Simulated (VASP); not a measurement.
The system is Mg3Sn2N2.

```xyz
7
Lattice="-2.3372 3.1199 4.2415 2.3372 -3.1199 4.2415 2.3372 3.1199 -4.2415" Properties=species:S:1:pos:R:3 pbc="T T T"
Mg    0.0000    0.0000    0.8956
Mg    0.0000    0.0000    7.5873
Mg    0.0000    0.0000    4.2415
Sn    2.3372    0.0000    0.0000
Sn    0.0000    3.1199    0.0000
N     0.0000    3.1199    2.4283
N     2.3372    0.0000    1.8132
```

The cell was generated, and may not be a known phase.

* Program: VASP 6.6.1
* Task: relaxation of cell and atoms
* Functional: PBE
* Potentials or basis: VASP PAW PBE potentials, release 64 (Mg, Sn_d, N)
* Cutoff: 600 eV
* k mesh: 4 × 4 × 4
* Occupations: gaussian, width 0.2 eV
* Spin: no spin polarisation

At the start: pressure 32.6 GPa; volume 17.67 Å³/atom.

Problem. How do energy, volume and symmetry change on relaxing?

Solution. Over 17 steps the energy falls by 1373.6 meV/atom and the volume is 18.00 Å³/atom (+1.9 %); space group Immm (No. 71, to 0.1 Å) before, I4/mmm (No. 139, to 0.1 Å).

The path:
```
step  energy change (eV)  largest force (eV/Å)  pressure (GPa)  volume (Å³)
   1              0.0000               13.2473           32.63       123.71
   2             -5.6645                0.4198          -11.63       196.05
   3             -7.8984                1.2000           -5.95       158.12
   4             -7.9258                1.3038           -5.35       156.52
   5             -7.9431                1.5745           -3.90       153.04
   6             -8.4401                1.2467           -2.02       143.68
   7             -8.6907                0.9061            2.25       132.26
   8             -9.0268                0.7911            1.25       129.95
   9             -9.3667                0.6442            1.62       124.75
  10             -9.3677                0.6275            2.04       123.88
  11             -9.5312                0.2551           -0.92       127.76
  12             -9.5424                0.3180           -1.71       129.17
  13             -9.5858                0.3095           -0.28       126.19
  14             -9.5893                0.3049            0.29       125.14
  15             -9.6020                0.1871            0.25       125.21
  16             -9.6077                0.0398            0.23       125.28
  17             -9.6155                0.0292           -0.14       126.01
```

Final structure:
```yaml
crystal:
  lattice:
    - [-2.53038, 2.53852, 4.90420]
    - [2.53038, -2.53852, 4.90420]
    - [2.53038, 2.53852, -4.90420]
  atoms:
    - { symbol: Mg, position: [0.20746, 0.20746, 0.00000] }
    - { symbol: Mg, position: [0.79254, 0.79254, 0.00000] }
    - { symbol: Mg, position: [0.50000, 0.50000, 0.00000] }
    - { symbol: Sn, position: [0.00000, 0.50000, 0.50000] }
    - { symbol: Sn, position: [0.50000, 0.00000, 0.50000] }
    - { symbol: N, position: [0.75065, 0.25065, 0.50000] }
    - { symbol: N, position: [0.24935, 0.74935, 0.50000] }
```

Caveat: the k points lie up to 0.35 Å⁻¹ apart in the final cell, too coarse for converged energies and pressures of a metal.

Run time: the PBE cell relaxation behind this (7 atoms in its input) took 13 min of wall time on one MPI rank of Intel Xeon Platinum 8488C (Sapphire Rapids). Launch command: `mpirun -np 1 vasp_std > vasp.out`. The host was shared with other jobs.
